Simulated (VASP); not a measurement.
# ScSi62 (a cell with a defect) in VASP: single point with PBEsol

Aim: the single point of ScSi62 (a cell with a defect) with PBEsol.

All numbers are computed with VASP 6.6.1; they aren't measurements. Logs are shortened: lines on timing, memory, paths and dates and some standing lists are left out, and cuts for length are marked.

## (1) The cell of the first run

The cell holds a defect, 63 atoms: a = 10.866 Å, b = 10.866 Å, c = 10.866 Å, α = 90.00°, β = 90.00°, γ = 90.00°.

## (2) Single point, PBEsol

File INCAR:

```
PREC = Accurate ; ENCUT = 400
EDIFF = 1E-6 ; ISMEAR = -1
SIGMA = 0.05 ; LREAL = Auto
LASPH = True ; NELM = 120
ALGO = Normal ; ISIF = 2
LWAVE = False ; LCHARG = False
GGA = PS ; NBANDS = 166
NELECT = 260.0 ; ISYM = 0
GGA_COMPAT = False
```

File KPOINTS:

```
Automatic mesh
0
Gamma
  1 1 1
  0.25 0.25 0.25
```

File POSCAR:

```
ScSi62
1.0
   10.8655790000      0.0000000000      0.0000000000
    0.0000000000     10.8655790000      0.0000000000
    0.0000000000      0.0000000000     10.8655790000
Si Sc
62 1
Direct
    0.9985540000      0.9991030000      0.9992670000
    0.9985540000      0.9964230000      0.4998390000
    0.9931140000      0.4999780000      0.9963150000
    0.0001200000      0.4977560000      0.4979390000
    0.4985630000      0.0017380000      0.0015090000
    0.4995280000      0.9981550000      0.4997990000
    0.5007870000      0.5007100000      0.9953990000
    0.1239810000      0.1242580000      0.1244100000
    0.1257490000      0.1228170000      0.6239140000
    0.1215800000      0.6238980000      0.1223490000
    0.1231590000      0.6241700000      0.6245570000
    0.6230440000      0.1296610000      0.1278010000
    0.6243330000      0.1244360000      0.6247110000
    0.6223330000      0.6221040000      0.1279990000
    0.2508200000      0.2504450000      0.0016280000
    0.2517950000      0.2520910000      0.4987880000
    0.2486430000      0.7498070000      0.9985020000
    0.2500850000      0.7479180000      0.4985670000
    0.7475370000      0.2523790000      0.9964640000
    0.7530820000      0.2455570000      0.4983650000
    0.7465960000      0.7454600000      0.9984340000
    0.7426020000      0.7399570000      0.5053590000
    0.3789660000      0.3753940000      0.1255490000
    0.3771590000      0.3818960000      0.6187530000
    0.3728130000      0.8740800000      0.1257420000
    0.3761870000      0.8716630000      0.6268620000
    0.8702170000      0.3750520000      0.1257890000
    0.8786710000      0.3695690000      0.6243830000
    0.8729880000      0.8720300000      0.1223820000
    0.8685440000      0.8704920000      0.6246870000
    0.2492320000      0.0006450000      0.2507800000
    0.2501820000      0.9982670000      0.7486260000
    0.2508300000      0.5009490000      0.2475200000
    0.2494920000      0.4996920000      0.7492860000
    0.7485120000      0.9976440000      0.2476870000
    0.7468600000      0.9983060000      0.7515020000
    0.7445640000      0.4962950000      0.2564190000
    0.7416750000      0.5026530000      0.7227660000
    0.3769000000      0.1261870000      0.3742100000
    0.3732530000      0.1252460000      0.8738880000
    0.3759250000      0.6155480000      0.3819010000
    0.3764640000      0.6284640000      0.8716190000
    0.8749560000      0.1201870000      0.3733480000
    0.8737180000      0.1244150000      0.8745840000
    0.8727090000      0.6248050000      0.3761920000
    0.8636340000      0.6186740000      0.8651150000
    0.9979370000      0.2487440000      0.2482910000
    0.0030060000      0.2472870000      0.7504150000
    0.9989370000      0.7494310000      0.2495140000
    0.9961110000      0.7475840000      0.7498480000
    0.5063600000      0.2592770000      0.2595810000
    0.4970300000      0.2523360000      0.7456920000
    0.4949690000      0.7456360000      0.2527980000
    0.5091110000      0.7439450000      0.7421810000
    0.1250490000      0.3742750000      0.3714440000
    0.1239680000      0.3744960000      0.8768960000
    0.1242620000      0.8735180000      0.3753090000
    0.1224940000      0.8740830000      0.8734050000
    0.6218090000      0.3849560000      0.4004000000
    0.6264320000      0.3800730000      0.8653790000
    0.6242970000      0.8706630000      0.3764530000
    0.6203600000      0.8727520000      0.8759820000
    0.5476010000      0.5720370000      0.5624180000
```

Potentials or basis: VASP PAW PBE potentials, release 64 (Si, Sc_sv).

The run is started by

```
> cat potpaw_PBE.64/Si/POTCAR potpaw_PBE.64/Sc_sv/POTCAR > POTCAR
> mpirun -np 1 vasp_std > vasp.out
```

OUTCAR:

```text
PREC = Accurate
   ENCUT = 400
   EDIFF = 1E-6
   ISMEAR = -1
   LREAL = Auto
   LASPH = True
   NELM = 120
   ISIF = 2
   GGA = PS
   NELECT = 260.0
   ISYM = 0

 ion  position               nearest neighbor table
   1  0.999  0.999  0.999-  58 2.35  44 2.35   8 2.36  29 2.36
   2  0.999  0.996  0.500-  57 2.34  43 2.35   9 2.37  30 2.39
   3  0.993  0.500  0.996-  56 2.36  27 2.37  10 2.37  46 2.38
   4  0.000  0.498  0.498-  55 2.35  11 2.36  28 2.36  45 2.36
   5  0.499  0.002  0.002-  62 2.36  40 2.36  25 2.37  12 2.38
   6  0.500  0.998  0.500-  61 2.36  13 2.36  39 2.36  26 2.36
[... 54 lines left out ...]
  61  0.624  0.871  0.376-   6 2.36  53 2.37  22 2.37  35 2.38
  62  0.620  0.873  0.876-  54 2.35  21 2.36   5 2.36  36 2.36
  63  0.548  0.572  0.562-  54 2.73  41 2.75  59 2.81  38 2.84  24 2.84  22 2.86

IMPORTANT INFORMATION: All symmetrisations will be switched off!
NOSYMM: (Re-)initialisation of all symmetry stuff for point group C_1.

----------------------------------------------------------------------------------------

                                     Primitive cell

  volume of cell :    1282.7990

  direct lattice vectors                    reciprocal lattice vectors
    10.865579000  0.000000000  0.000000000     0.092033752  0.000000000  0.000000000
     0.000000000 10.865579000  0.000000000     0.000000000  0.092033752  0.000000000
     0.000000000  0.000000000 10.865579000     0.000000000  0.000000000  0.092033752

  length of vectors
    10.865579000 10.865579000 10.865579000     0.092033752  0.092033752  0.092033752

  position of ions in fractional coordinates (direct lattice)
     0.998554000  0.999103000  0.999267000
     0.998554000  0.996423000  0.499839000
     0.993114000  0.499978000  0.996315000
     0.000120000  0.497756000  0.497939000
     0.498563000  0.001738000  0.001509000
     0.499528000  0.998155000  0.499799000
[... 55 lines left out ...]
     0.620360000  0.872752000  0.875982000
     0.547601000  0.572037000  0.562418000

  ion indices of the primitive-cell ions
   primitive index   ion index
                 1           1
                 2           2
                 3           3
                 4           4
                 5           5
                 6           6
[... 55 lines left out ...]
                62          62
                63          63

----------------------------------------------------------------------------------------

 KPOINTS: Automatic mesh

Automatic generation of k-mesh.
[... 49 lines left out ...]
   IBRION =     -1    ionic relax: 0-MD 1-quasi-New 2-CG
   NFREE  =      0    steps in history (QN), initial steepest desc. (CG)
   ISIF   =      2    stress and relaxation
   ISYM   =      0    0-nonsym 1-usesym 2-fastsym
   POTIM  = 0.5000    time-step for ionic-motion
   TEBEG  =    0.0;   TEEND  =   0.0 temperature during run
   PSTRESS=    0.0 pullay stress
   NELECT =     260.0000    total number of electrons
   NUPDOWN=      -1.0000    fix difference up-down
   EMIN   =  10.00;   EMAX   =-10.00  energy-range for DOS
   EFERMI =   0.00;   METHOD = LEGACY
   ISMEAR =    -1;   SIGMA  =   0.05  broadening in eV -4-tet -1-fermi 0-gaus
   EFERMI_NEDOS =   21; number of points for ismear=-14 and -15
   IALGO  =     38    algorithm
   IMIX   =      4    mixing-type and parameters
     AMIX     =   0.40;   BMIX     =  1.00
     AMIX_MAG =   1.60;   BMIX_MAG =  1.00
  volume/ion in A,a.u.               =      20.36       137.41
  Fermi-wavevector in a.u.,A,eV,Ry     =   0.961641  1.817238 12.582040  0.924754
  Thomas-Fermi vector in A             =   2.091031
   LORBIT       =      0    0 simple, 1 ext, 2 COOP (PROOUT), +10 PAW based schemes
   GGA     = PS    functional components
   LHFCALC =     F    Hartree Fock is set to
   AEXX    =    0.0000 exact exchange contribution
   IVDW    =     0    specifies the selected vdW correction
   LEPSILON=     F    determine dielectric tensor
   LRPA    =     F    only Hartree local field effects (RPA)
 non-spin polarized calculation
  energy-cutoff  :      400.00
  volume of cell :     1282.80
 maximum number of plane-waves:     23294
 NGX is ok and might be reduce to    70

 number of electron     259.9999994 magnetization

 Free energy of the ion-electron system (eV)
  ---------------------------------------------------
  ext. energy  EPLUGINS =         0.00000000
  ---------------------------------------------------
  free energy    TOTEN  =      -354.86318164 eV

  energy without entropy =     -354.76534919  energy(sigma->0) =     -354.81426541

 E-fermi :   5.5425     XC(G=0):  -9.5384

 val. band max:        5.4820344570   @ k =  -0.2500   0.2500   0.2500
 cond. band min:       5.5667277030   @ k =   0.2500  -0.2500   0.2500
 fundamental gap:      0.0846932460
 Fermi energy:         5.5424643630

 k-point     1 :       0.2500    0.2500    0.2500
  band No.  band energies     occupation
      1     -43.6855      2.00000
      2     -22.5148      2.00000
      3     -22.4605      2.00000
      4     -22.2670      2.00000
      5      -6.0864      2.00000
      6      -5.5798      2.00000
[... 569 lines left out ...]
    141       7.3306      0.00000
    142       7.4069      0.00000
 [bands above 142 left out]

------------------------ aborting loop because EDIFF is reached ----------------------------------------

  FORCE on cell =-STRESS in cart. coord.  units (eV):
  Direction    XX          YY          ZZ          XY          YZ          ZX
  --------------------------------------------------------------------------------------
  -------------------------------------------------------------------------------------
  Total        2.8685809      1.8445970     -0.9969598     -4.3746046      1.1280768     -0.5224997
  in kB        3.5827712      2.3038461     -1.2451727     -5.4637494      1.4089339     -0.6525863
  external PRESSURE =       1.5471482 kB  Pullay stress =       0.0000000 kB

 VOLUME and BASIS-vectors are now :
 -----------------------------------------------------------------------------
  energy-cutoff  :      400.00
  volume of cell :     1282.80
      direct lattice vectors                 reciprocal lattice vectors
    10.865579000  0.000000000  0.000000000     0.092033752  0.000000000  0.000000000
     0.000000000 10.865579000  0.000000000     0.000000000  0.092033752  0.000000000
     0.000000000  0.000000000 10.865579000     0.000000000  0.000000000  0.092033752

 POSITION                                       TOTAL-FORCE (eV/Angst)
 -----------------------------------------------------------------------------------
     10.84987     10.85583     10.85761         0.024300      0.022742      0.037471
     10.84987     10.82671      5.43104        -0.085766     -0.011045      0.172224
     10.79076      5.43255     10.82554        -0.002846     -0.010789      0.074728
      0.00130      5.40841      5.41040         0.006164      0.039672      0.040795
      5.41718      0.01888      0.01640        -0.109386      0.016426      0.110405
      5.42766     10.84553      5.43061        -0.006978      0.030683      0.038341
[... 55 lines left out ...]
      6.74057      9.48296      9.51805         0.103765     -0.019687     -0.101053
      5.95000      6.21551      6.11100         0.201158     -0.153059      0.002867
 -----------------------------------------------------------------------------------
    total drift:                                0.003605     -0.002821     -0.008704

  FREE ENERGIE OF THE ION-ELECTRON SYSTEM (eV)
  ---------------------------------------------------
  free  energy   TOTEN  =      -354.8631816350 eV

  energy  without entropy=     -354.7653491927  energy(sigma->0) =     -354.81426541
```

It took 13 min on 1 thread of Intel Xeon Platinum 8559C (Emerald Rapids), shared host; peak memory 0.9 GiB.

What came out:

```
Free energy   : -354.8632 eV
Largest force : 0.504 eV/Å
```

Forces on the atoms (eV/Å):
```
Si   0.024  0.023  0.037
Si  -0.086 -0.011  0.172
Si  -0.003 -0.011  0.075
Si   0.006  0.040  0.041
Si  -0.109  0.016  0.110
Si  -0.007  0.031  0.038
Si  -0.008 -0.010  0.076
Si  -0.013 -0.028 -0.037
Si   0.041  0.062 -0.165
Si   0.026  0.029 -0.093
Si  -0.013 -0.007 -0.045
Si   0.084 -0.054 -0.104
Si  -0.025 -0.030 -0.025
Si   0.012  0.007 -0.073
Si   0.047  0.009  0.029
Si  -0.059 -0.021  0.095
Si  -0.014  0.012  0.074
Si   0.054  0.018  0.077
Si  -0.063  0.017  0.053
Si   0.028  0.053  0.135
Si   0.021  0.000  0.029
Si  -0.177 -0.051  0.155
Si  -0.001 -0.021 -0.030
Si   0.170  0.081 -0.133
Si   0.053 -0.003 -0.065
Si  -0.005 -0.063 -0.099
Si   0.017  0.004 -0.049
Si  -0.043 -0.040 -0.119
Si  -0.014 -0.051 -0.027
Si   0.061  0.030 -0.105
Si   0.049 -0.004  0.046
Si  -0.032  0.018  0.101
Si  -0.023 -0.036  0.097
Si   0.056 -0.044  0.095
Si  -0.094  0.008  0.065
Si   0.039 -0.015  0.012
Si   0.105 -0.023  0.047
Si  -0.186  0.272  0.381
Si  -0.004  0.022 -0.030
Si   0.095 -0.007 -0.070
Si   0.064 -0.009 -0.116
Si  -0.069 -0.044 -0.087
Si   0.015 -0.016 -0.116
Si  -0.043  0.007 -0.046
Si  -0.005  0.002 -0.112
Si   0.047 -0.011 -0.087
Si  -0.024  0.051  0.053
Si  -0.004  0.005  0.099
Si  -0.005 -0.041  0.064
Si  -0.034  0.013  0.031
Si  -0.050  0.018  0.112
Si  -0.049  0.017  0.130
Si  -0.020  0.103  0.073
Si  -0.057  0.046  0.118
Si   0.029 -0.038 -0.018
Si   0.020  0.057 -0.064
Si   0.010  0.007 -0.084
Si   0.023 -0.058 -0.056
Si  -0.293  0.034 -0.409
Si   0.069 -0.146 -0.034
Si   0.067 -0.044 -0.126
Si   0.104 -0.020 -0.101
Sc   0.201 -0.153  0.003
```

Levels at points of the mesh, in eV from the Fermi level:
| k point | band 128 | band 129 | band 130 | band 131 | band 132 | band 133 |
| --- | --- | --- | --- | --- | --- | --- |
| (0.25, 0.25, 0.25) | -0.19 | -0.10 | 0.07 | 0.32 | 0.72 | 0.76 |

Caveat: the cell carries a net charge on a neutralising background, which shifts energy and pressure; the cell is charged against a uniform background, so pressure and absolute levels hang on convention; the PAW data sets were made with another functional, which shifts forces and pressure a little.
